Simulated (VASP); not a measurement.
# Zn2C3 (P-3m1) in VASP: notebook

Runs on Zn2C3. Level: PBE. Tasks: single point, relaxation of cell and atoms.

All numbers are computed with VASP 6.6.1; they aren't measurements. Logs are shortened: lines on timing, memory, paths and dates and some standing lists are left out, and cuts for length are marked.

### 1 The cell of the first run

The structure is trigonal, space group P-3m1 (No. 164). The conventional cell has a = 2.676 Å, b = 2.676 Å, c = 7.608 Å, α = 90.00°, β = 90.00°, γ = 120.00°. Zn (site symmetry 3m) has 4 C at 2.13 to 2.15 Å and 6 Zn at 2.68 Å within 2.8 Å. Within 2.8 Å of C (site symmetry -3m) lie 6 Zn at 2.15 Å and 6 C at 2.68 Å. C (site symmetry 3m) has 3 C at 1.58 Å and 1 Zn at 2.13 Å within 2.2 Å.

### 2 Single point, PBE

File INCAR:

```
ALGO = Normal
EDIFF = 1E-7
ENCUT = 520
GGA = PE
ISIF = 2
ISMEAR = 0
LASPH = T
LCHARG = F
LREAL = F
LWAVE = F
NBANDS = 26
NELM = 100
PREC = Accurate
SIGMA = 0.1
```

File KPOINTS:

```
k-points
0
Gamma
  18 18 6
```

File POSCAR:

```
Zn2C3
1.0
    2.6761496238      0.0000000000      0.0000000000
   -1.3380748119      2.3176135586      0.0000000000
    0.0000000000      0.0000000000      7.6079069934
Zn C
2 3
Direct
    0.3333333333      0.6666666667      0.1967444288
    0.6666666667      0.3333333333      0.8032555712
    0.0000000000      0.0000000000      0.0000000000
    0.3333333333      0.6666666667      0.4773228000
    0.6666666667      0.3333333333      0.5226772000
```

Potentials or basis: VASP PAW PBE potentials, release 64 (Zn, C).

Run with:

```bash
cat potpaw_PBE.64/Zn/POTCAR potpaw_PBE.64/C/POTCAR > POTCAR
mpirun -np 1 vasp_std > vasp.out
```

OUTCAR:

```text
EDIFF = 1E-7
   ENCUT = 520
   GGA = PE
   ISIF = 2
   ISMEAR = 0
   LASPH = T
   LREAL = F
   NELM = 100
   PREC = Accurate

 ion  position               nearest neighbor table
   1  0.333  0.667  0.197-   4 2.13   3 2.15   3 2.15   3 2.15
   2  0.667  0.333  0.803-   5 2.13   3 2.15   3 2.15   3 2.15
   3  0.000  0.000  0.000-   1 2.15   2 2.15   2 2.15   1 2.15   2 2.15   1 2.15
   4  0.333  0.667  0.477-   5 1.58   5 1.58   5 1.58   1 2.13
   5  0.667  0.333  0.523-   4 1.58   4 1.58   4 1.58   2 2.13

  LATTYP: Found a hexagonal cell.
 ALAT       =     2.6761496238
 C/A-ratio  =     2.8428556183

  Lattice vectors:

 A1 = (   2.6761496238,   0.0000000000,   0.0000000000)
 A2 = (  -1.3380748119,   2.3176135586,   0.0000000000)
 A3 = (   0.0000000000,   0.0000000000,   7.6079069934)

Analysis of symmetry for initial positions (statically):
=====================================================================
 Subroutine PRICEL returns:
 Original cell was already a primitive cell.

 Routine SETGRP: Setting up the symmetry group for a
 hexagonal supercell.

 Subroutine GETGRP returns: Found 12 space group operations
 (whereof 12 operations were pure point group operations)
 out of a pool of 24 trial point group operations.

The static configuration has the point symmetry D_3d.

Analysis of symmetry for dynamics (positions and initial velocities):
=====================================================================
 Subroutine PRICEL returns:
 Original cell was already a primitive cell.

 Routine SETGRP: Setting up the symmetry group for a
 hexagonal supercell.

 Subroutine GETGRP returns: Found 12 space group operations
 (whereof 12 operations were pure point group operations)
 out of a pool of 24 trial point group operations.

The dynamic configuration has the point symmetry D_3d.

 Subroutine INISYM returns: Found 12 space group operations
 (whereof 12 operations are pure point group operations),
 and found     1 'primitive' translations

----------------------------------------------------------------------------------------

                                     Primitive cell

  volume of cell :      47.1864

  direct lattice vectors                    reciprocal lattice vectors
     2.676149624  0.000000000  0.000000000     0.373671185  0.215739159  0.000000000
    -1.338074812  2.317613559  0.000000000     0.000000000  0.431478318  0.000000000
     0.000000000  0.000000000  7.607906993     0.000000000  0.000000000  0.131442196

  length of vectors
     2.676149624  2.676149624  7.607906993     0.431478318  0.431478318  0.131442196

  position of ions in fractional coordinates (direct lattice)
     0.333333333  0.666666667  0.196744429
     0.666666667  0.333333333  0.803255571
     0.000000000  0.000000000  0.000000000
     0.333333333  0.666666667  0.477322800
     0.666666667  0.333333333  0.522677200

  ion indices of the primitive-cell ions
   primitive index   ion index
                 1           1
                 2           2
                 3           3
                 4           4
                 5           5

----------------------------------------------------------------------------------------

 KPOINTS: k-points

Automatic generation of k-mesh.
 Grid dimensions read from file:
 generate k-points for:   18   18    6

 Generating k-lattice:

  Cartesian coordinates                     Fractional coordinates (reciprocal lattice)
     0.020759510  0.011985509  0.000000000     0.055555556 -0.000000000  0.000000000
     0.000000000  0.023971018  0.000000000     0.000000000  0.055555556  0.000000000
     0.000000000  0.000000000  0.021907033     0.000000000  0.000000000  0.166666667

  Length of vectors
     0.023971018  0.023971018  0.021907033

  Shift w.r.t. Gamma in fractional coordinates (k-lattice)
     0.000000000  0.000000000  0.000000000

 Subroutine IBZKPT returns following result:
 ===========================================

 Found    202 irreducible k-points:

 Following reciprocal coordinates:
            Coordinates               Weight
  0.000000  0.000000  0.000000      1.000000
  0.055556  0.000000  0.000000      6.000000
  0.111111  0.000000  0.000000      6.000000
  0.166667  0.000000  0.000000      6.000000
  0.222222 -0.000000  0.000000      6.000000
  0.277778  0.000000  0.000000      6.000000
[... 16 lines left out ...]
  0.333333  0.111111  0.000000     12.000000
  0.388889  0.111111  0.000000     12.000000
 [... further k-points ...]
   k-points           NKPTS =    202   k-points in BZ     NKDIM =    202   number of bands    NBANDS=     26
   number of dos      NEDOS =    301   number of ions     NIONS =      5
   total plane-waves  NPLWV =  24000
   dimension x,y,z NGX =    20 NGY =   20 NGZ =   60
   dimension x,y,z NGXF=    40 NGYF=   40 NGZF=  120
   ions per type =               2   3
   NGX,Y,Z   is equivalent  to a cutoff of  12.42, 12.42, 13.11 a.u.
   NGXF,Y,Z  is equivalent  to a cutoff of  24.85, 24.85, 26.22 a.u.
 SYSTEM =  unknown system
   PREC   = accura    normal or accurate (medium, high low for compatibility)
   ISTART =      0    job   : 0-new  1-cont  2-samecut
   ICHARG =      2    charge: 1-file 2-atom 10-const
   ISPIN  =      1    spin polarized calculation?
   LNONCOLLINEAR =      F non collinear calculations
   LSORBIT =      F    spin-orbit coupling
   LASPH  =      T    aspherical Exc in radial PAW
   ENCUT  =  520.0 eV  38.22 Ry    6.18 a.u.   4.98  4.98 14.15*2*pi/ulx,y,z
   NELM   =    100;   NELMIN=  2; NELMDL= -5     # of ELM steps
   EDIFF  = 0.1E-06   stopping-criterion for ELM
   LREAL  =      F    real-space projection
   EDIFFG = 0.1E-05   stopping-criterion for IOM
   NSW    =      0    number of steps for IOM
   IBRION =     -1    ionic relax: 0-MD 1-quasi-New 2-CG
   NFREE  =      0    steps in history (QN), initial steepest desc. (CG)
   ISIF   =      2    stress and relaxation
   ISYM   =      2    0-nonsym 1-usesym 2-fastsym
   POTIM  = 0.5000    time-step for ionic-motion
   TEBEG  =    0.0;   TEEND  =   0.0 temperature during run
   PSTRESS=    0.0 pullay stress
   NELECT =      36.0000    total number of electrons
   NUPDOWN=      -1.0000    fix difference up-down
   EMIN   =  10.00;   EMAX   =-10.00  energy-range for DOS
   EFERMI =   0.00;   METHOD = LEGACY
   ISMEAR =     0;   SIGMA  =   0.10  broadening in eV -4-tet -1-fermi 0-gaus
   EFERMI_NEDOS =   21; number of points for ismear=-14 and -15
   IALGO  =     38    algorithm
   IMIX   =      4    mixing-type and parameters
     AMIX     =   0.40;   BMIX     =  1.00
     AMIX_MAG =   1.60;   BMIX_MAG =  1.00
  volume/ion in A,a.u.               =       9.44        63.69
  Fermi-wavevector in a.u.,A,eV,Ry     =   1.495903  2.826847 30.446112  2.237726
  Thomas-Fermi vector in A             =   2.607988
   LORBIT       =      0    0 simple, 1 ext, 2 COOP (PROOUT), +10 PAW based schemes
   GGA     = PE    functional components
   LHFCALC =     F    Hartree Fock is set to
   AEXX    =    0.0000 exact exchange contribution
   IVDW    =     0    specifies the selected vdW correction
   LEPSILON=     F    determine dielectric tensor
   LRPA    =     F    only Hartree local field effects (RPA)
 non-spin polarized calculation
 Gauss-broadening in eV      SIGMA  =   0.10
  energy-cutoff  :      520.00
  volume of cell :       47.19
 maximum number of plane-waves:      1299
   NGX =  9   NGY =  9   NGZ = 29

 number of electron      35.9999999 magnetization

 Free energy of the ion-electron system (eV)
  ---------------------------------------------------
  ext. energy  EPLUGINS =         0.00000000
  ---------------------------------------------------
  free energy    TOTEN  =       -24.54739882 eV

  energy without entropy =      -24.54048931  energy(sigma->0) =      -24.54394406

 E-fermi :   5.3961     XC(G=0): -12.3092

 val. band max:        5.3833988192   @ k =   0.3889   0.0000   0.5000
 cond. band min:       5.4082469238   @ k =  -0.0556   0.2778   0.3333
 fundamental gap:      0.0248481045
 Fermi energy:         5.3960574194

 k-point     1 :       0.0000    0.0000    0.0000
  band No.  band energies     occupation
      1     -12.4028      2.00000
      2      -9.1506      2.00000
      3      -4.8754      2.00000
      4      -3.1393      2.00000
      5      -2.8415      2.00000
      6      -2.4051      2.00000
[... 18 lines left out ...]
     25      17.2377      0.00000
     26      19.4824      0.00000

 k-point     2 :       0.0556    0.0000    0.0000
  band No.  band energies     occupation
      1     -12.3377      2.00000
      2      -9.0840      2.00000
      3      -4.7914      2.00000
      4      -3.1184      2.00000
      5      -2.8162      2.00000
      6      -2.4204      2.00000
[... 18 lines left out ...]
     25      17.2960      0.00000
     26      19.2366      0.00000

 k-point     3 :       0.1111    0.0000    0.0000
  band No.  band energies     occupation
      1     -12.1426      2.00000
      2      -8.8858      2.00000
      3      -4.5431      2.00000
      4      -3.0612      2.00000
      5      -2.7486      2.00000
      6      -2.4620      2.00000
[... 18 lines left out ...]
     25      17.4014      0.00000
     26      18.3926      0.00000

 k-point     4 :       0.1667    0.0000    0.0000
  band No.  band energies     occupation
      1     -11.8190      2.00000
      2      -8.5622      2.00000
      3      -4.1469      2.00000
      4      -2.9857      2.00000
      5      -2.6789      2.00000
      6      -2.5129      2.00000
[... 18 lines left out ...]
     25      16.8140      0.00000
     26      17.6420      0.00000
[... 496 lines left out ...]
      1      -9.9298      2.00000
      2      -6.8433      2.00000
      3      -3.5123      2.00000
      4      -3.0741      2.00000
      5      -2.9382      2.00000
      6      -2.7194      2.00000
[... 18 lines left out ...]
     25      15.3675      0.00000
     26      16.3662      0.00000

 k-point    23 :       0.3333    0.1111    0.0000
  band No.  band energies     occupation
      1      -9.1562      2.00000
      2      -6.2727      2.00000
      3      -4.5978      2.00000
      4      -3.1502      2.00000
      5      -3.0363      2.00000
      6      -2.7790      2.00000
[... 18 lines left out ...]
     25      14.8596      0.00000
     26      16.6510      0.00000

 k-point    24 :       0.3889    0.1111    0.0000
  band No.  band energies     occupation
      1      -8.3512      2.00000
      2      -5.8179      2.00000
      3      -5.6379      2.00000
      4      -3.2446      2.00000
      5      -3.1001      2.00000
      6      -2.8259      2.00000
[... 18 lines left out ...]
     25      14.4706      0.00000
     26      16.5235      0.00000

 [... further k-points ...]

------------------------ aborting loop because EDIFF is reached ----------------------------------------

  FORCE on cell =-STRESS in cart. coord.  units (eV):
  Direction    XX          YY          ZZ          XY          YZ          ZX
  --------------------------------------------------------------------------------------
  -------------------------------------------------------------------------------------
  Total        0.1844617      0.1844617      0.2757616      0.0000000      0.0000000      0.0000000
  in kB        6.2632570      6.2632570      9.3632752      0.0000000      0.0000000      0.0000000
  external PRESSURE =       7.2965964 kB  Pullay stress =       0.0000000 kB

 VOLUME and BASIS-vectors are now :
 -----------------------------------------------------------------------------
  energy-cutoff  :      520.00
  volume of cell :       47.19
      direct lattice vectors                 reciprocal lattice vectors
     2.676149624  0.000000000  0.000000000     0.373671185  0.215739159  0.000000000
    -1.338074812  2.317613559  0.000000000     0.000000000  0.431478318  0.000000000
     0.000000000  0.000000000  7.607906993     0.000000000  0.000000000  0.131442196

 POSITION                                       TOTAL-FORCE (eV/Angst)
 -----------------------------------------------------------------------------------
     -0.00000      1.54508      1.49681         0.000000     -0.000000      0.030080
      1.33807      0.77254      6.11109        -0.000000     -0.000000     -0.030080
      0.00000      0.00000      0.00000        -0.000000     -0.000000      0.000000
     -0.00000      1.54508      3.63143        -0.000000     -0.000000      0.018531
      1.33807      0.77254      3.97648        -0.000000      0.000000     -0.018531
 -----------------------------------------------------------------------------------
    total drift:                                0.000000     -0.000000     -0.000000

  FREE ENERGIE OF THE ION-ELECTRON SYSTEM (eV)
  ---------------------------------------------------
  free  energy   TOTEN  =       -24.5473988195 eV

  energy  without entropy=      -24.5404893085  energy(sigma->0) =      -24.54394406
```

Run time: 2.3 min. Hardware: 1 thread of Intel Xeon 6975P-C (Granite Rapids), shared host; peak memory 0.31 GiB.

What came out:

- Free energy: -24.5474 eV
- Pressure: 0.7 GPa
- Largest force: 0.030 eV/Å
- Band gap on the k mesh: zero (bands 18 and 19 overlap by 4.64 eV)

Forces in eV/Å, atoms in the order of the input:
```
Zn   0.000  0.000  0.030
Zn   0.000  0.000 -0.030
C    0.000  0.000  0.000
C    0.000  0.000  0.019
C    0.000  0.000 -0.019
```

### 3 Relaxation of cell and atoms, PBE

File INCAR:

```
  PREC = Accurate
  ENCUT = 600
  EDIFF = 1E-7
  ISMEAR = 0
  SIGMA = 0.1
  LREAL = False
  LASPH = True
  NELM = 100
  ALGO = Normal
  ISIF = 3
  LWAVE = False
  LCHARG = False
  GGA = PE
  IBRION = 2
  NSW = 100
  EDIFFG = -0.01
```

File KPOINTS:

```
regular mesh
0
Gamma
  18 18 6
```

File POSCAR:

```
Zn2C3
1.0
    2.6808380481      0.0000000000      0.0000000000
   -1.3404190241      2.3216738531      0.0000000000
    0.0000000000      0.0000000000      7.5728247281
Zn C
2 3
Direct
    0.3333333333      0.6666666667      0.1968979192
    0.6666666667      0.3333333333      0.8031020808
    0.0000000000      0.0000000000      0.0000000000
    0.3333333333      0.6666666667      0.4771143495
    0.6666666667      0.3333333333      0.5228856505
```

Potentials or basis: VASP PAW PBE potentials, release 64 (Zn, C).

Run with:

```bash
cat potpaw_PBE.64/Zn/POTCAR potpaw_PBE.64/C/POTCAR > POTCAR
mpirun -np 1 vasp_std > vasp.out
```

Run time: 11 min. Hardware: 1 thread of Intel Xeon 6975P-C (Granite Rapids), shared host; peak memory 0.36 GiB.

Results (log left out):

* Free energy: -24.5502 eV
* Relaxed volume: 9.46 Å³/atom
* Relaxed cell: a = 2.674 Å, b = 2.674 Å, c = 7.642 Å, α = 90.00°, β = 90.00°, γ = 120.00°
* Space group after relaxing (to 0.1 Å): P-3m1 (No. 164)
* Energy gained by relaxing: 0.4 meV/atom
* Ionic steps: 10
* Pressure after relaxing: 0.0 GPa
* Band gap on the k mesh: zero (bands 18 and 19 overlap by 4.66 eV)

Step by step:
| step | energy change (eV) | largest force (eV/Å) | pressure (GPa) | volume (Å³) |
| --- | --- | --- | --- | --- |
| 1 | 0.0000 | 0.0306 | 0.70 | 47.13 |
| 2 | -0.0014 | 0.0286 | -0.37 | 47.42 |
| 3 | -0.0014 | 0.0287 | -0.39 | 47.42 |
| 4 | -0.0018 | 0.0351 | -0.03 | 47.33 |
| 5 | -0.0018 | 0.0403 | 0.06 | 47.31 |
| 6 | -0.0020 | 0.0247 | 0.02 | 47.32 |
| 7 | -0.0021 | 0.0311 | -0.07 | 47.33 |
| 8 | -0.0021 | 0.0247 | -0.04 | 47.33 |
| 9 | -0.0021 | 0.0135 | 0.00 | 47.31 |
| 10 | -0.0021 | 0.0011 | 0.00 | 47.32 |

Final structure:
```yaml
crystal:
  lattice:
    - [2.67388, 0.00000, 0.00000]
    - [-1.33694, 2.31565, 0.00000]
    - [0.00000, 0.00000, 7.64165]
  atoms:
    - { symbol: Zn, position: [0.33333, 0.66667, 0.19756] }
    - { symbol: Zn, position: [0.66667, 0.33333, 0.80245] }
    - { symbol: C, position: [0.00000, 0.00000, 0.00000] }
    - { symbol: C, position: [0.33333, 0.66667, 0.47751] }
    - { symbol: C, position: [0.66667, 0.33333, 0.52249] }
```

Levels at points of the mesh, in eV from the Fermi level:
| k point | band 14 | band 15 | band 16 | band 17 | band 18 | band 19 | band 20 | band 21 | band 22 |
| --- | --- | --- | --- | --- | --- | --- | --- | --- | --- |
| (0.00, 0.00, 0.00) | -5.31 | -3.41 | -2.29 | -2.29 | 2.79 | 2.79 | 3.64 | 6.43 | 6.60 |
| (0.50, 0.00, 0.00) | -5.40 | -5.00 | -3.67 | -3.64 | -0.47 | 0.96 | 1.43 | 3.97 | 4.13 |
| (0.00, 0.00, 0.50) | -6.89 | -2.29 | -2.29 | -0.49 | 0.86 | 2.80 | 2.80 | 6.60 | 6.60 |
| (0.50, 0.00, 0.50) | -5.25 | -4.98 | -3.73 | -3.11 | -1.18 | 0.53 | 0.94 | 4.94 | 5.34 |

The gap in the log of VASP goes by the Fermi energy; the results here count the filled bands.